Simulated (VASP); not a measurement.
# ZrSe2 in VASP: single point with PBE

Aim: the single point of ZrSe2 with PBE.

All numbers are computed with VASP 6.6.1; they aren't measurements. Logs are shortened: lines on timing, memory, paths and dates and some standing lists are left out, and cuts for length are marked.

## (1) The cell of the first run

The cell holds a slab with vacuum, 3 atoms: a = 3.711 Å, b = 3.711 Å, c = 24.260 Å, α = 90.00°, β = 90.00°, γ = 120.00°.

## (2) Single point, PBE, non-collinear spin, zero start, spin-orbit coupling

The input, INCAR:

```
  ALGO = Normal
  DIPOL = 0.5 0.5 0.624
  EDIFF = 1E-6
  ENCUT = 400
  GGA = PE
  GGA_COMPAT = F
  IDIPOL = 3
  ISIF = 2
  ISMEAR = 0
  LASPH = T
  LCHARG = F
  LDIPOL = T
  LMAXMIX = 4
  LNONCOLLINEAR = T
  LORBIT = 11
  LORBMOM = T
  LREAL = F
  LSORBIT = T
  LWAVE = F
  MAGMOM = 0 0 0 0 0 0 0 0 0
  NBANDS = 37
  NELM = 200
  NELMDL = -8
  PREC = Accurate
  SIGMA = 0.04
```

The input, KPOINTS:

```
k-points
0
Gamma
  12 12 1
```

The input, POSCAR:

```
ZrSe2
1.0
    3.7110028940      0.0000000000      0.0000000000
   -1.8555014470      3.2138227797      0.0000000000
    0.0000000000      0.0000000000     24.2600000000
Se Zr
2 1
Direct
    0.0000000000      0.0000000000      0.5576252776
    0.3333333333      0.6666666667      0.6905012829
    0.6666666667      0.3333333333      0.6240422872
```

Potentials or basis: VASP PAW PBE potentials, release 64 (Se, Zr_sv).

Launch:

```console
> cat potpaw_PBE.64/Se/POTCAR potpaw_PBE.64/Zr_sv/POTCAR > POTCAR
> mpirun -np 1 vasp_ncl > vasp.out
```

OUTCAR:

```text
EDIFF = 1E-6
   ENCUT = 400
   GGA = PE
   ISIF = 2
   ISMEAR = 0
   LASPH = T
   LNONCOLLINEAR = T
   LORBIT = 11
   LREAL = F
   LSORBIT = T
   NELM = 200
   NELMDL = -8
   PREC = Accurate

 ion  position               nearest neighbor table
   1  0.000  0.000  0.558-   3 2.68   3 2.68   3 2.68
   2  0.333  0.667  0.691-   3 2.68   3 2.68   3 2.68
   3  0.667  0.333  0.624-   1 2.68   1 2.68   1 2.68   2 2.68   2 2.68   2 2.68

  LATTYP: Found a hexagonal cell.
 ALAT       =     3.7110028940
 C/A-ratio  =     6.5373163786

  Lattice vectors:

 A1 = (   3.7110028940,   0.0000000000,   0.0000000000)
 A2 = (  -1.8555014470,   3.2138227797,   0.0000000000)
 A3 = (   0.0000000000,   0.0000000000,  24.2600000000)

Analysis of symmetry for initial positions (statically):
=====================================================================
 Subroutine PRICEL returns:
 Original cell was already a primitive cell.

 Routine SETGRP: Setting up the symmetry group for a
 hexagonal supercell.

 Subroutine GETGRP returns: Found  6 space group operations
 (whereof  6 operations were pure point group operations)
 out of a pool of 24 trial point group operations.

The static configuration has the point symmetry C_3v.

Analysis of symmetry for dynamics (positions and initial velocities):
=====================================================================
 Subroutine PRICEL returns:
 Original cell was already a primitive cell.

 Routine SETGRP: Setting up the symmetry group for a
 hexagonal supercell.

 Subroutine GETGRP returns: Found  6 space group operations
 (whereof  6 operations were pure point group operations)
 out of a pool of 24 trial point group operations.

The dynamic configuration has the point symmetry C_3v.

Analysis of structural, dynamic, and magnetic symmetry:
=====================================================================
 Subroutine PRICEL returns:
 Original cell was already a primitive cell.

 Routine SETGRP: Setting up the symmetry group for a
 hexagonal supercell.

 Subroutine GETGRP returns: Found  6 space group operations
 (whereof  6 operations were pure point group operations)
 out of a pool of 24 trial point group operations.

The overall configuration has the point symmetry C_3v.

 Subroutine INISYM returns: Found  6 space group operations
 (whereof  6 operations are pure point group operations),
 and found     1 'primitive' translations

----------------------------------------------------------------------------------------

                                     Primitive cell

  volume of cell :     289.3370

  direct lattice vectors                    reciprocal lattice vectors
     3.711002894  0.000000000  0.000000000     0.269468936  0.155577963  0.000000000
    -1.855501447  3.213822780  0.000000000     0.000000000  0.311155925  0.000000000
     0.000000000  0.000000000 24.260000000     0.000000000  0.000000000  0.041220115

  length of vectors
     3.711002894  3.711002894 24.260000000     0.311155925  0.311155925  0.041220115

  position of ions in fractional coordinates (direct lattice)
     0.000000000  0.000000000  0.557625278
     0.333333333  0.666666667  0.690501283
     0.666666667  0.333333333  0.624042287

  ion indices of the primitive-cell ions
   primitive index   ion index
                 1           1
                 2           2
                 3           3

----------------------------------------------------------------------------------------

 KPOINTS: k-points

Automatic generation of k-mesh.
 Grid dimensions read from file:
 generate k-points for:   12   12    1

 Generating k-lattice:

  Cartesian coordinates                     Fractional coordinates (reciprocal lattice)
[... 103 lines left out ...]
 number of electron      23.9999996 magnetization      -0.0000000     -0.0000000     -0.0000000

 dipolmoment           0.000000      0.000000      0.000161 electrons x Angstroem

 Free energy of the ion-electron system (eV)
  ---------------------------------------------------
  ext. energy  EPLUGINS =         0.00000000
  ---------------------------------------------------
  free energy    TOTEN  =       -19.66797355 eV

  energy without entropy =      -19.66774416  energy(sigma->0) =      -19.66785885

 E-fermi :  -2.6218     XC(G=0):  -2.9123

 val. band max:       -2.6493211759   @ k =   0.0000   0.0000   0.0000
 cond. band min:      -2.5764651095   @ k =   0.5000   0.0000   0.0000
 fundamental gap:      0.0728560665
 Fermi energy:        -2.6217590663

 k-point     1 :       0.0000    0.0000    0.0000
  band No.  band energies     occupation
      1     -52.2527      1.00000
      2     -52.2527      1.00000
      3     -31.3904      1.00000
      4     -31.3904      1.00000
      5     -29.7107      1.00000
      6     -29.7107      1.00000
[... 925 lines left out ...]
     35       3.7972      0.00000
     36       3.7974      0.00000

 [... further k-points ...]

 [bands above 36 left out]

------------------------ aborting loop because EDIFF is reached ----------------------------------------

 vacuum level on the upper side and lower side of the slab       (xc-potential included)        -0.002        -0.003

  FORCE on cell =-STRESS in cart. coord.  units (eV):
  Direction    XX          YY          ZZ          XY          YZ          ZX
  --------------------------------------------------------------------------------------
  -------------------------------------------------------------------------------------
  Total        1.6420190      1.6420190      0.3657112      0.0000000      0.0000000      0.0000000
  in kB        9.0925300      9.0925300      2.0250925      0.0000000      0.0000000      0.0000000
  external PRESSURE =       6.7367175 kB  Pullay stress =       0.0000000 kB

 VOLUME and BASIS-vectors are now :
 -----------------------------------------------------------------------------
  energy-cutoff  :      400.00
  volume of cell :      289.34
      direct lattice vectors                 reciprocal lattice vectors
     3.711002894  0.000000000  0.000000000     0.269468936  0.155577963  0.000000000
    -1.855501447  3.213822780  0.000000000     0.000000000  0.311155925  0.000000000
     0.000000000  0.000000000 24.260000000     0.000000000  0.000000000  0.041220115

 POSITION                                       TOTAL-FORCE (eV/Angst)
 -----------------------------------------------------------------------------------
      0.00000      0.00000     13.52799        -0.000000      0.000000     -0.131601
     -0.00000      2.14255     16.75156        -0.000000      0.000000      0.124087
      1.85550      1.07127     15.13927         0.000000     -0.000000      0.007514
 -----------------------------------------------------------------------------------
    total drift:                               -0.000000      0.000000      0.000094

  FREE ENERGIE OF THE ION-ELECTRON SYSTEM (eV)
  ---------------------------------------------------
  free  energy   TOTEN  =       -19.6679735458 eV

  energy  without entropy=      -19.6677441631  energy(sigma->0) =      -19.66785885

 vacuum level on the upper side and lower side of the slab         2.498         2.497

 orbital moment (x)

 # of ion     p       d       tot
 ----------------------------------------
  1         0.000   0.000   0.000
  2         0.000  -0.000  -0.000
  3         0.000  -0.000  -0.000
 ----------------------------------------
            0.000  -0.000  -0.000

 orbital moment (y)

 # of ion     p       d       tot
 ----------------------------------------
  1         0.000  -0.000  -0.000
  2         0.000   0.000   0.000
  3        -0.000   0.000  -0.000
 ----------------------------------------
           -0.000   0.000   0.000

 orbital moment (z)

 # of ion     p       d       tot
 ----------------------------------------
  1         0.000   0.000   0.000
  2         0.000  -0.000  -0.000
  3         0.000   0.000   0.000
 ----------------------------------------
            0.000   0.000   0.000

 Spin-Orbit-Coupling matrix elements

 Ion:    1  E_soc:     -0.0397604
 l=   1
     0.0000000    -0.0066403    -0.0066198
    -0.0066403     0.0000000    -0.0066403
    -0.0066198    -0.0066403     0.0000000
 l=   2
     0.0000000     0.0000007     0.0000000     0.0000007     0.0000018
     0.0000007     0.0000000     0.0000053     0.0000051     0.0000007
     0.0000000     0.0000053     0.0000000     0.0000053     0.0000000
     0.0000007     0.0000051     0.0000053     0.0000000     0.0000007
     0.0000018     0.0000007     0.0000000     0.0000007     0.0000000
 l=   3
     0.0000000     0.0000000     0.0000000     0.0000000     0.0000000     0.0000000     0.0000000
     0.0000000     0.0000000     0.0000000     0.0000000     0.0000000     0.0000000     0.0000000
     0.0000000     0.0000000     0.0000000     0.0000000     0.0000000     0.0000000     0.0000000
     0.0000000     0.0000000     0.0000000     0.0000000     0.0000000     0.0000000     0.0000000
[... 29 lines left out ...]
 l=   2
     0.0000000    -0.0002692     0.0000000    -0.0002692    -0.0006598
    -0.0002692     0.0000000    -0.0005098    -0.0004006    -0.0002692
     0.0000000    -0.0005098     0.0000000    -0.0005098     0.0000000
    -0.0002692    -0.0004006    -0.0005098     0.0000000    -0.0002692
    -0.0006598    -0.0002692     0.0000000    -0.0002692     0.0000000
 l=   3
     0.0000000     0.0000000     0.0000000     0.0000000     0.0000000     0.0000000     0.0000000
     0.0000000     0.0000000     0.0000000     0.0000000     0.0000000     0.0000000     0.0000000
     0.0000000     0.0000000     0.0000000     0.0000000     0.0000000     0.0000000     0.0000000
     0.0000000     0.0000000     0.0000000     0.0000000     0.0000000     0.0000000     0.0000000
     0.0000000     0.0000000     0.0000000     0.0000000     0.0000000     0.0000000     0.0000000
     0.0000000     0.0000000     0.0000000     0.0000000     0.0000000     0.0000000     0.0000000
     0.0000000     0.0000000     0.0000000     0.0000000     0.0000000     0.0000000     0.0000000

 total charge

# of ion       s       p       d       tot
------------------------------------------
    1        1.464   2.404   0.028   3.897
    2        1.464   2.404   0.028   3.896
    3        2.171   6.014   1.480   9.665
--------------------------------------------------
tot          5.099  10.822   1.537  17.458

 magnetization (x)

# of ion       s       p       d       tot
------------------------------------------
    1        0.000   0.000   0.000   0.000
    2        0.000   0.000   0.000   0.000
    3        0.000   0.000   0.000   0.000
--------------------------------------------------
tot          0.000   0.000   0.000   0.000

 magnetization (y)

# of ion       s       p       d       tot
------------------------------------------
    1       -0.000   0.000   0.000  -0.000
    2        0.000   0.000  -0.000  -0.000
    3       -0.000   0.000   0.000  -0.000
--------------------------------------------------
tot         -0.000   0.000  -0.000  -0.000

 magnetization (z)

# of ion       s       p       d       tot
------------------------------------------
    1        0.000  -0.000   0.000  -0.000
    2        0.000  -0.000  -0.000  -0.000
    3        0.000   0.000   0.000   0.000
--------------------------------------------------
tot          0.000  -0.000   0.000  -0.000
```

Wall time 24 min (1 thread of Intel Xeon 8259CL, shared host); peak memory 0.87 GiB.

Results:

```
Free energy                                           : -19.6680 eV
Largest force                                         : 0.132 eV/Å
Net moment                                            : 0.00 μB per cell
Valence electrons inside the program's atomic spheres : Se 3.90; Zr 9.66
```

Forces on the atoms (eV/Å):
```
Se   0.000  0.000 -0.132
Se   0.000  0.000  0.124
Zr   0.000  0.000  0.008
```

Moments on the atoms (μB; x, y, z):
```
Se  0.00 0.00 0.00
Se  0.00 0.00 0.00
Zr  0.00 0.00 0.00
```
